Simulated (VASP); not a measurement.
# ZnO (P6_3mc) in VASP: elastic constants with LDA

Aim: the elastic constants of ZnO with LDA.

Program: VASP 6.6.1. These are calculated values, not measurements. Logs are shortened: lines on timing, memory, paths and dates and some standing lists are left out, and cuts for length are marked.

## Step 1: The cell of the first run

The structure is hexagonal, space group P6_3mc (No. 186). The conventional cell has a = 3.187 Å, b = 3.187 Å, c = 5.152 Å, α = 90.00°, β = 90.00°, γ = 120.00°. Zn (site symmetry 3m) has 4 O at 1.94 to 1.95 Å within 2.6 Å. Within 2.6 Å of O (site symmetry 3m) lie 4 Zn at 1.94 to 1.95 Å.

## Step 2: Elastic constants, LDA

The input, INCAR:

```
SYSTEM = ZnO
  PREC = Accurate
  ENCUT = 600
  EDIFF = 1E-8
  ISMEAR = 0
  SIGMA = 0.01
  LREAL = .False.
  LASPH = .True.
  NELM = 60
  ALGO = Normal
  ISIF = 3
  LWAVE = .False.
  LCHARG = .False.
  GGA = CA
  IBRION = 6
  NFREE = 2
  POTIM = 0.015
  NSW = 1
```

The input, KPOINTS:

```
Automatic mesh
0
Gamma
  8 8 4
  0 0 0
```

The input, POSCAR:

```
ZnO
1.0
    3.1871458518      0.0000000000      0.0000000000
   -1.5935729259      2.7601492732      0.0000000000
    0.0000000000      0.0000000000      5.1524051692
Zn O
2 2
Direct
    0.3333333333      0.6666666667      0.5002826654
    0.6666666667      0.3333333333      0.0002826654
    0.6666666667      0.3333333333      0.3787273346
    0.3333333333      0.6666666667      0.8787273346
```

Potentials or basis: VASP PAW LDA potentials, release 64 (Zn, O).

Started as:

```sh
> cat potpaw_LDA.64/Zn/POTCAR potpaw_LDA.64/O/POTCAR > POTCAR
> mpirun -np 1 vasp_std > vasp.out
```

OUTCAR:

```text
SYSTEM = ZnO
   PREC = Accurate
   ENCUT = 600
   EDIFF = 1E-8
   ISMEAR = 0
   LREAL = .False.
   LASPH = .True.
   NELM = 60
   ISIF = 3
   GGA = CA
   IBRION = 6
   NFREE = 2
   POTIM = 0.015
   NSW = 1

 ion  position               nearest neighbor table
   1  0.333  0.667  0.500-   3 1.94   3 1.94   3 1.94   4 1.95
   2  0.667  0.333  0.000-   4 1.94   4 1.94   4 1.94   3 1.95
   3  0.667  0.333  0.379-   1 1.94   1 1.94   1 1.94   2 1.95
   4  0.333  0.667  0.879-   2 1.94   2 1.94   2 1.94   1 1.95

  LATTYP: Found a hexagonal cell.
 ALAT       =     3.1871458518
 C/A-ratio  =     1.6166204525

  Lattice vectors:

 A1 = (   3.1871458518,   0.0000000000,   0.0000000000)
 A2 = (  -1.5935729259,   2.7601492732,   0.0000000000)
 A3 = (   0.0000000000,   0.0000000000,   5.1524051692)

Analysis of symmetry for initial positions (statically):
=====================================================================
 Subroutine PRICEL returns:
 Original cell was already a primitive cell.

 Routine SETGRP: Setting up the symmetry group for a
 hexagonal supercell.

 Subroutine GETGRP returns: Found 12 space group operations
 (whereof  6 operations were pure point group operations)
 out of a pool of 24 trial point group operations.

The static configuration has the point symmetry C_3v.
 The point group associated with its full space group is C_6v.

Analysis of symmetry for dynamics (positions and initial velocities):
=====================================================================
 Subroutine PRICEL returns:
 Original cell was already a primitive cell.

 Routine SETGRP: Setting up the symmetry group for a
 hexagonal supercell.

 Subroutine GETGRP returns: Found 12 space group operations
 (whereof  6 operations were pure point group operations)
 out of a pool of 24 trial point group operations.

The dynamic configuration has the point symmetry C_3v.
 The point group associated with its full space group is C_6v.

 Subroutine INISYM returns: Found 12 space group operations
 (whereof  6 operations are pure point group operations),
 and found     1 'primitive' translations

----------------------------------------------------------------------------------------

                                     Primitive cell

  volume of cell :      45.3257

  direct lattice vectors                    reciprocal lattice vectors
     3.187145852  0.000000000  0.000000000     0.313760351  0.181149623  0.000000000
    -1.593572926  2.760149273  0.000000000     0.000000000  0.362299246  0.000000000
     0.000000000  0.000000000  5.152405169     0.000000000  0.000000000  0.194084116

  length of vectors
     3.187145852  3.187145852  5.152405169     0.362299246  0.362299246  0.194084116

  position of ions in fractional coordinates (direct lattice)
     0.333333333  0.666666667  0.500282665
     0.666666667  0.333333333  0.000282665
     0.666666667  0.333333333  0.378727335
     0.333333333  0.666666667  0.878727335

  ion indices of the primitive-cell ions
[... 118 lines left out ...]

 number of electron      35.9999997 magnetization

 Free energy of the ion-electron system (eV)
  ---------------------------------------------------
  ext. energy  EPLUGINS =         0.00000000
  ---------------------------------------------------
  free energy    TOTEN  =       -21.16113851 eV

  energy without entropy =      -21.16113851  energy(sigma->0) =      -21.16113851

------------------------ aborting loop because EDIFF is reached ----------------------------------------

  FORCE on cell =-STRESS in cart. coord.  units (eV):
  Direction    XX          YY          ZZ          XY          YZ          ZX
  --------------------------------------------------------------------------------------
  -------------------------------------------------------------------------------------
  Total        0.3078740      0.3078740      0.3070551      0.0000000     -0.0000000     -0.0000000
  in kB       10.8827591     10.8827591     10.8538139      0.0000000     -0.0000000     -0.0000000
  external PRESSURE =      10.8731107 kB  Pullay stress =       0.0000000 kB
[... 95 lines left out ...]
  FREE ENERGIE OF THE ION-ELECTRON SYSTEM (eV)
  ---------------------------------------------------
  free  energy   TOTEN  =       -21.1463290638 eV

  energy  without entropy=      -21.1463290638  energy(sigma->0) =      -21.14632906

[... ionic steps 4 to 18 ...]

--------------------------------------- Ionic step       19  -------------------------------------------

 number of electron      35.9999996 magnetization

------------------------ aborting loop because EDIFF is reached ----------------------------------------
[... 71 lines left out ...]
--------------------------------------- Ionic step       21  -------------------------------------------

 number of electron      35.9999999 magnetization

 Free energy of the ion-electron system (eV)
  ---------------------------------------------------
  ext. energy  EPLUGINS =         0.00000000
  ---------------------------------------------------
  free energy    TOTEN  =       -21.15968872 eV

  energy without entropy =      -21.15968872  energy(sigma->0) =      -21.15968872

 E-fermi :   1.4814     XC(G=0): -11.7252

 val. band max:        1.3470368372   @ k =   0.0000   0.0000   0.0000
 cond. band min:       2.1577590314   @ k =   0.0000   0.0000   0.0000
 fundamental gap:      0.8107221943
 Fermi energy:         1.4813730840

 k-point     1 :       0.0000    0.0000    0.0000
  band No.  band energies     occupation
      1     -16.8745      2.00000
      2     -16.0297      2.00000
      3      -4.7873      2.00000
      4      -4.6748      2.00000
      5      -4.6748      2.00000
      6      -4.6585      2.00000
[... 589 lines left out ...]
     21      10.1226      0.00000
     22      10.1978      0.00000

 [... further k-points ...]

------------------------ aborting loop because EDIFF is reached ----------------------------------------

  FORCE on cell =-STRESS in cart. coord.  units (eV):
  Direction    XX          YY          ZZ          XY          YZ          ZX
  --------------------------------------------------------------------------------------
  -------------------------------------------------------------------------------------
  Total        0.2240160      0.2240160      0.4686857      0.0000000      0.0000000      0.0000000
  in kB        7.9185384      7.9185384     16.5671499      0.0000000      0.0000000      0.0000000
  external PRESSURE =      10.8014089 kB  Pullay stress =       0.0000000 kB
[... 19 lines left out ...]
  FREE ENERGIE OF THE ION-ELECTRON SYSTEM (eV)
  ---------------------------------------------------
  free  energy   TOTEN  =       -21.1596887232 eV

  energy  without entropy=      -21.1596887232  energy(sigma->0) =      -21.15968872

 INTERNAL STRAIN TENSORS FROM STRAINED CELLS
 ============================================

 INTERNAL STRAIN TENSOR FOR ION    1 for displacements in x,y,z  (eV/Angst):
          X           Y           Z          XY          YZ          ZX
  --------------------------------------------------------------------------------
  x     0.00000    -0.00000    -0.00000    -8.29082    -0.00000    -5.29258
  y    -8.32488     8.34978     0.00000    -0.00004    -5.28916    -0.00001
  z    -5.38266    -5.39092    10.52131     0.00062    -0.00102     0.00004

 INTERNAL STRAIN TENSORS FROM DISPLACED ATOMS
 ============================================

 INTERNAL STRAIN TENSOR FOR ION    1 for displacements in x,y,z  (eV/Angst):
          X           Y           Z          XY          YZ          ZX
  --------------------------------------------------------------------------------
  x     0.00000    -0.00000    -0.00000    -8.30241    -0.00000    -5.28957
  y    -8.30241     8.30241     0.00000     0.00000    -5.28957     0.00000
  z    -5.33832    -5.33832    10.49008     0.00000    -0.00000     0.00000

 INTERNAL STRAIN TENSOR FOR ION    4 for displacements in x,y,z  (eV/Angst):
          X           Y           Z          XY          YZ          ZX
  --------------------------------------------------------------------------------
  x     0.00000     0.00000     0.00000    -9.29285    -0.00000     5.29521
  y    -9.29285     9.29285     0.00000    -0.00000     5.29521     0.00000
  z     5.40440     5.40440   -10.44286    -0.00000     0.00000     0.00000

 Eigenvectors and eigenvalues of the dynamical matrix
 ----------------------------------------------------

   1 f  =   16.824472 THz   105.711272 2PiTHz  561.203962 cm-1    69.580392 meV
             X         Y         Z           dx          dy          dz
     -0.000000  1.840100  2.577659    -0.000000    0.000000   -0.100751
      1.593573  0.920050  0.001456     0.000000   -0.000000    0.100751
      1.593573  0.920050  1.951357     0.000000   -0.000000   -0.699892
     -0.000000  1.840100  4.527559    -0.000000    0.000000    0.699892
[... 71 lines left out ...]
  12 f/i=    0.002523 THz     0.015852 2PiTHz    0.084155 cm-1     0.010434 meV
             X         Y         Z           dx          dy          dz
     -0.000000  1.840100  2.577659     0.000000    0.000000    0.633738
      1.593573  0.920050  0.001456     0.000000    0.000000    0.633738
      1.593573  0.920050  1.951357     0.000000    0.000000    0.313649
     -0.000000  1.840100  4.527559     0.000000    0.000000    0.313649

--------------------------------------------------------------------------------------------------------

 ELASTIC MODULI CONTR FROM IONIC RELAXATION (kBar)
 Direction    XX          YY          ZZ          XY          YZ          ZX
 --------------------------------------------------------------------------------
 XX        -876.7561    340.8791    522.0979     -0.0000     -0.0000      0.0000
 YY         340.8791   -876.7561    522.0979      0.0000      0.0000     -0.0000
 ZZ         522.0979    522.0979  -1017.3463      0.0000     -0.0000     -0.0000
 XY          -0.0000      0.0000      0.0000   -608.8176      0.0000     -0.0000
 YZ          -0.0000      0.0000     -0.0000      0.0000   -237.4979     -0.0000
 ZX           0.0000     -0.0000     -0.0000      0.0000     -0.0000   -237.4979
 --------------------------------------------------------------------------------

 TOTAL ELASTIC MODULI (kBar)
 Direction    XX          YY          ZZ          XY          YZ          ZX
 --------------------------------------------------------------------------------
 XX        2221.1948   1428.8965   1282.7669     -0.0000     -0.0000      0.0000
 YY        1428.8965   2221.1948   1282.7669      0.0000      0.0000     -0.0000
 ZZ        1282.7669   1282.7669   2409.1652      0.0000     -0.0000     -0.0000
 XY          -0.0000      0.0000      0.0000    396.1492      0.0000     -0.0000
 YZ          -0.0000      0.0000     -0.0000      0.0000    364.5412     -0.0000
 ZX           0.0000     -0.0000     -0.0000      0.0000     -0.0000    364.5412
 --------------------------------------------------------------------------------
```

Wall time 39 min (1 thread of Intel Xeon 8259CL, shared host); peak memory 0.35 GiB.

Results:

* Voigt bulk modulus: 166 GPa
* Highest phonon frequency at Γ, LO-TO splitting left out: 561 cm⁻¹

Phonon frequencies in cm⁻¹ (negative: imaginary):
```csv
q point,frequencies
"(0.000, 0.000, 0.000)",0 0 0 88 88 264 401 420 420 453 453 561
```

Elastic tensor in Voigt notation (GPa, in the Cartesian axes of the cell as first typed):
```
223 144 129   0   0   0
144 223 129   0   0   0
129 129 242   0   0   0
  0   0   0  36   0   0
  0   0   0   0  36   0
  0   0   0   0   0  40
```

Clamped-ion elastic tensor (GPa):
```
311 110  77   0   0   0
110 311  77   0   0   0
 77  77 344   0   0   0
  0   0   0  60   0   0
  0   0   0   0  60   0
  0   0   0   0   0 100
```

Pressure term: the cell is under a pressure of 1.1 GPa, the mean of the first three numbers on OUTCAR's first "in kB" line. By convention, VASP's IBRION = 6 tables give the curvature of the energy in logarithmic strain, while the moduli and stability follow from the slopes of stress against strain. In a stressed cell the two differ by the pressure in the nine constants of the upper-left block (C11, C12, …, C33). So 1.1 GPa was added to those nine, and the others, such as C44, are unchanged. That makes C11 223 GPa in place of 222, and the Voigt bulk modulus 166 GPa in place of 165. The table in the OUTCAR excerpt is as VASP printed it.

Caveat: the cell is under stress, which shifts elastic constants.
